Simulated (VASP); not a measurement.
# TiC in VASP: notebook, part 2 of 4

VASP 6.6.1. The steps go on from the part before.

**3. Electric field gradients, PBEsol (equal xx and yy strain of +2 %)**

Input file INCAR:

```
SYSTEM = TiC
ALGO = Normal
EDIFF = 1E-8
ENCUT = 520
GGA = PS
ISIF = 2
ISMEAR = -1
LASPH = .TRUE.
LCHARG = .FALSE.
LEFG = .TRUE.
LREAL = .FALSE.
LWAVE = .FALSE.
NBANDS = 15
NELM = 80
PREC = Accurate
SIGMA = 0.03
```

Input file KPOINTS:

```
k-points
0
G
  14 14 14
  0 0 0
```

Input file POSCAR:

```
TiC
1.0
    0.0000000000      2.2072800000      2.1640000000
    2.2072800000      0.0000000000      2.1640000000
    2.2072800000      2.2072800000      0.0000000000
Ti C
1 1
Direct
    0.0000000000      0.0000000000      0.0000000000
    0.5000000000      0.5000000000      0.5000000000
```

Potentials or basis: VASP PAW PBE potentials, release 64 (Ti_sv, C).

Launch:

```
cat potpaw_PBE.64/Ti_sv/POTCAR potpaw_PBE.64/C/POTCAR > POTCAR
mpirun -np 1 vasp_std > vasp.out
```

OUTCAR:

```text
SYSTEM = TiC
   EDIFF = 1E-8
   ENCUT = 520
   GGA = PS
   ISIF = 2
   ISMEAR = -1
   LASPH = .TRUE.
   LREAL = .FALSE.
   NELM = 80
   PREC = Accurate

 ion  position               nearest neighbor table
   1  0.000  0.000  0.000-   2 2.16   2 2.16   2 2.21   2 2.21   2 2.21   2 2.21
   2  0.500  0.500  0.500-   1 2.16   1 2.16   1 2.21   1 2.21   1 2.21   1 2.21

  LATTYP: Found a body centered tetragonal cell.
 ALAT       =     3.1215653120
 C/A-ratio  =     1.3864838847

  Lattice vectors:

 A1 = (   0.0000000000,  -2.2072800000,  -2.1640000000)
 A2 = (   0.0000000000,   2.2072800000,  -2.1640000000)
 A3 = (   2.2072800000,   0.0000000000,   2.1640000000)

Analysis of symmetry for initial positions (statically):
=====================================================================
 Subroutine PRICEL returns:
 Original cell was already a primitive cell.

 Routine SETGRP: Setting up the symmetry group for a
 body centered tetragonal supercell.

 Subroutine GETGRP returns: Found 16 space group operations
 (whereof 16 operations were pure point group operations)
 out of a pool of 16 trial point group operations.

The static configuration has the point symmetry D_4h.

Analysis of symmetry for dynamics (positions and initial velocities):
=====================================================================
 Subroutine PRICEL returns:
 Original cell was already a primitive cell.

 Routine SETGRP: Setting up the symmetry group for a
 body centered tetragonal supercell.

 Subroutine GETGRP returns: Found 16 space group operations
 (whereof 16 operations were pure point group operations)
 out of a pool of 16 trial point group operations.

The dynamic configuration has the point symmetry D_4h.

 Subroutine INISYM returns: Found 16 space group operations
 (whereof 16 operations are pure point group operations),
 and found     1 'primitive' translations

----------------------------------------------------------------------------------------

                                     Primitive cell

  volume of cell :      21.0864

  direct lattice vectors                    reciprocal lattice vectors
     0.000000000  2.207280000  2.164000000    -0.226523142  0.226523142  0.231053604
     2.207280000  0.000000000  2.164000000     0.226523142 -0.226523142  0.231053604
     2.207280000  2.207280000  0.000000000     0.226523142  0.226523142 -0.231053604

  length of vectors
     3.091113230  3.091113230  3.121565312     0.394982576  0.394982576  0.394982576

  position of ions in fractional coordinates (direct lattice)
     0.000000000  0.000000000  0.000000000
     0.500000000  0.500000000  0.500000000

  ion indices of the primitive-cell ions
   primitive index   ion index
                 1           1
                 2           2

----------------------------------------------------------------------------------------

 KPOINTS: k-points

Automatic generation of k-mesh.
 Grid dimensions read from file:
 generate k-points for:   14   14   14

 Generating k-lattice:
[... 80 lines left out ...]
   IMIX   =      4    mixing-type and parameters
     AMIX     =   0.40;   BMIX     =  1.00
     AMIX_MAG =   1.60;   BMIX_MAG =  1.00
  volume/ion in A,a.u.               =      10.54        71.15
  Fermi-wavevector in a.u.,A,eV,Ry     =   1.493187  2.821714 30.335640  2.229607
  Thomas-Fermi vector in A             =   2.605619
   LORBIT       =      0    0 simple, 1 ext, 2 COOP (PROOUT), +10 PAW based schemes
   GGA     = PS    functional components
   LHFCALC =     F    Hartree Fock is set to
   AEXX    =    0.0000 exact exchange contribution
   IVDW    =     0    specifies the selected vdW correction
   LEPSILON=     F    determine dielectric tensor
   LRPA    =     F    only Hartree local field effects (RPA)
 non-spin polarized calculation
  energy-cutoff  :      520.00
  volume of cell :       21.09
 maximum number of plane-waves:       580
   NGX = 11   NGY = 11   NGZ = 11

 number of electron      15.9999997 magnetization

 Free energy of the ion-electron system (eV)
  ---------------------------------------------------
  ext. energy  EPLUGINS =         0.00000000
  ---------------------------------------------------
  free energy    TOTEN  =       -19.73531827 eV

  energy without entropy =      -19.73442341  energy(sigma->0) =      -19.73487084

 E-fermi :   8.8594     XC(G=0): -12.6673

 val. band max:        8.8413626196   @ k =   0.1429   0.0000   0.1429
 cond. band min:       8.8621297900   @ k =   0.0714   0.0714   0.0000
 fundamental gap:      0.0207671704
 Fermi energy:         8.8593906796

 k-point     1 :       0.0000    0.0000    0.0000
  band No.  band energies     occupation
      1     -47.5662      2.00000
      2     -23.7201      2.00000
      3     -23.7201      2.00000
      4     -23.6921      2.00000
      5      -3.3224      2.00000
      6       9.4760      0.00000
      7       9.4760      0.00000
      8       9.6129      0.00000
      9      10.4470      0.00000
     10      10.5068      0.00000
     11      10.5068      0.00000
     12      10.5713      0.00000
     13      10.5798      0.00000
     14      18.8169      0.00000
[... 401 lines left out ...]
      2     -23.9242      2.00000
      3     -23.7783      2.00000
      4     -23.7551      2.00000
      5      -1.8780      2.00000
      6       5.7912      2.00000
      7       7.2386      2.00000
      8       7.7238      2.00000
      9       9.6200      0.00000
     10      11.0585      0.00000
     11      12.2050      0.00000
     12      13.2314      0.00000
     13      15.0080      0.00000
     14      20.6006      0.00000
     15      22.6692      0.00000

 [... further k-points ...]

------------------------ aborting loop because EDIFF is reached ----------------------------------------

  FORCE on cell =-STRESS in cart. coord.  units (eV):
  Direction    XX          YY          ZZ          XY          YZ          ZX
  --------------------------------------------------------------------------------------
  -------------------------------------------------------------------------------------
  Total       -2.1970059     -2.1970059     -1.3503547      0.0000000     -0.0000000      0.0000000
  in kB     -166.9320423   -166.9320423   -102.6021213      0.0000000     -0.0000000      0.0000000
  external PRESSURE =    -145.4887353 kB  Pullay stress =       0.0000000 kB

 VOLUME and BASIS-vectors are now :
 -----------------------------------------------------------------------------
  energy-cutoff  :      520.00
  volume of cell :       21.09
      direct lattice vectors                 reciprocal lattice vectors
     0.000000000  2.207280000  2.164000000    -0.226523142  0.226523142  0.231053604
     2.207280000  0.000000000  2.164000000     0.226523142 -0.226523142  0.231053604
     2.207280000  2.207280000  0.000000000     0.226523142  0.226523142 -0.231053604

 POSITION                                       TOTAL-FORCE (eV/Angst)
 -----------------------------------------------------------------------------------
      0.00000      0.00000      0.00000         0.000000      0.000000     -0.000000
      2.20728      2.20728      2.16400         0.000000     -0.000000      0.000000
 -----------------------------------------------------------------------------------
    total drift:                                0.000000     -0.000000     -0.000000

  FREE ENERGIE OF THE ION-ELECTRON SYSTEM (eV)
  ---------------------------------------------------
  free  energy   TOTEN  =       -19.7353182749 eV

  energy  without entropy=      -19.7344234089  energy(sigma->0) =      -19.73487084

 Electric field gradients (V/A^2)
---------------------------------------------------------------------
 ion       V_xx      V_yy      V_zz      V_xy      V_xz      V_yz
---------------------------------------------------------------------
   1       7.651     7.651   -15.302    -0.000    -0.000    -0.000
   2       1.318     1.318    -2.636     0.000     0.000     0.000
---------------------------------------------------------------------

 Electric field gradients after diagonalization (V/A^2)
 (convention: |V_zz| > |V_xx| > |V_yy|)
----------------------------------------------------------------------
 ion       V_xx      V_yy      V_zz     asymmetry (V_yy - V_xx)/ V_zz
----------------------------------------------------------------------
   1       7.652     7.651   -15.302       0.000
   2       1.318     1.318    -2.636       0.000
----------------------------------------------------------------------

           NMR quadrupolar parameters

 Cq : quadrupolar parameter    Cq=e*Q*V_zz/h
 eta: asymmetry parameters     (V_yy - V_xx)/ V_zz
 Q  : nuclear electric quadrupole moment in mb (millibarn)
----------------------------------------------------------------------
 ion       Cq(MHz)       eta       Q (mb)
----------------------------------------------------------------------
   1      -0.037       0.000       1.000
   2      -0.006       0.000       1.000
----------------------------------------------------------------------
```

Wall time 74 s (1 thread of Intel Xeon Platinum 8259CL at 2.50GHz (Skylake/Cascade Lake), shared host); peak memory 0.2 GiB.

What came out:

* Free energy: -19.7353 eV
* Pressure: -14.5 GPa
* Band gap on the k mesh: zero (bands 8 and 9 overlap by 1.27 eV)
* Largest electric field gradient by atom: Ti -15.3; C -2.6 V/Å²

Electric field gradients, principal values (V/Å²):
```csv
atom,least,middle,greatest (by size)
1 Ti,7.651,7.652,-15.302
2 C,1.318,1.318,-2.636
```

Caveat: the cell differs from its parent crystal (equal xx and yy strain of +2 %); the stress differs along the axes, from -17 to -10 GPa; without QUAD_EFG the Cq values of the log hold for a quadrupole moment of 1 mb, not for the nuclei; the PAW data sets were made with another functional, which shifts forces and pressure a little.

(Continued in part 3 of 4.)

The gap in the log of VASP goes by the Fermi energy; the results here count the filled bands.